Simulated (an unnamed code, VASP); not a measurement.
**One calculation of S, two programs**

INCAR

```
SYSTEM = S
ALGO = Normal ; EDIFF = 1E-6
EDIFFG = -0.04 ; ENCUT = 600
GGA = PS ; IBRION = 2
ISIF = 3 ; ISMEAR = 0
LASPH = .TRUE. ; LCHARG = .FALSE.
LREAL = .FALSE. ; LWAVE = .FALSE.
NELM = 100 ; NSW = 90
PREC = Accurate ; SIGMA = 0.1
```

File KPOINTS:

```
k-points
0
G
  6 6 4
  0 0 0
```

POSCAR

```
S
1.0
    3.5033036618      0.0000000000      0.0000000000
   -1.7516518309      3.0339499682      0.0000000000
    0.0000000000      0.0000000000      5.6860473763
S
2
Direct
    0.3333333333      0.6666666667      0.2500000000
    0.6666666667      0.3333333333      0.7500000000
```

Input for the unnamed code:

```yaml
crystal:
  lattice:
    - [3.5033036618, 0.0, 0.0]
    - [-1.7516518309, 3.0339499682, 0.0]
    - [0.0, 0.0, 5.6860473763]
  atoms:
    - { symbol: S, position: [0.3333333333, 0.6666666667, 0.25] }
    - { symbol: S, position: [0.6666666667, 0.3333333333, 0.75] }
basis:
  ecutwfc: 420
kpoints:
  mp_grid: { grid: [6, 6, 4] }
hamiltonian:
  xc: pbesol
scf:
  occupations: { method: gaussian, width: 0.1 }
  lower_state_search: "off"
output:
  forces: true
  stress: true
  eigenvalues: true
relax:
  adjacent_minimum: "off"
  f_tol: 0.04
  max_steps: 70
  cell: { stress_tol: 0.4 }
```

Alike in both runs: task relaxation of cell and atoms; functional PBEsol; k mesh 6 × 6 × 4; occupations gaussian, width 0.1 eV; no spin polarisation.

```csv
,VASP,unnamed code
version,VASP 6.6.1,unnamed code
potentials or method,"VASP PAW PBE potentials, release 64 (S), cutoff 600 eV","scalar-relativistic, plane waves, PAW"
valence electrons in the cell,12,12
```

```csv
,VASP,unnamed code,unnamed code less VASP
"gap on the k mesh at the Fermi level, each at its own relaxed structure (eV)",none,none,-
relaxed volume (Å³/atom),15.57,15.57,+0.003
relaxed cell length with the largest relative difference (Å),3.582,3.578,-0.0041
```

VASP's potentials were made for PBE, not for PBEsol. A gap of «none» marks a metal or a gap that the smearing closes.

Noted on VASP's run: the volume moved by over 15 %.

Time and hardware:

|  | unnamed code | VASP |
| --- | --- | --- |
| wall time | 2.4 s | not given |
| run on | 4 threads | 1 core |
| processor | not recorded | Intel Xeon Platinum 8559C (Emerald Rapids) |
| launch command | `dft run input.yaml --threads 4 --pin off --max-ram 8192MiB --backend cpu --events-out ev --progress --plain --runs-dir out` | `mpirun -np 1 vasp_std > vasp.out` |

Each time is that of a single run on a host shared with other jobs, which can slow it. The unnamed code's time covers its whole relaxation, of 14 steps. The unnamed code was a development build.
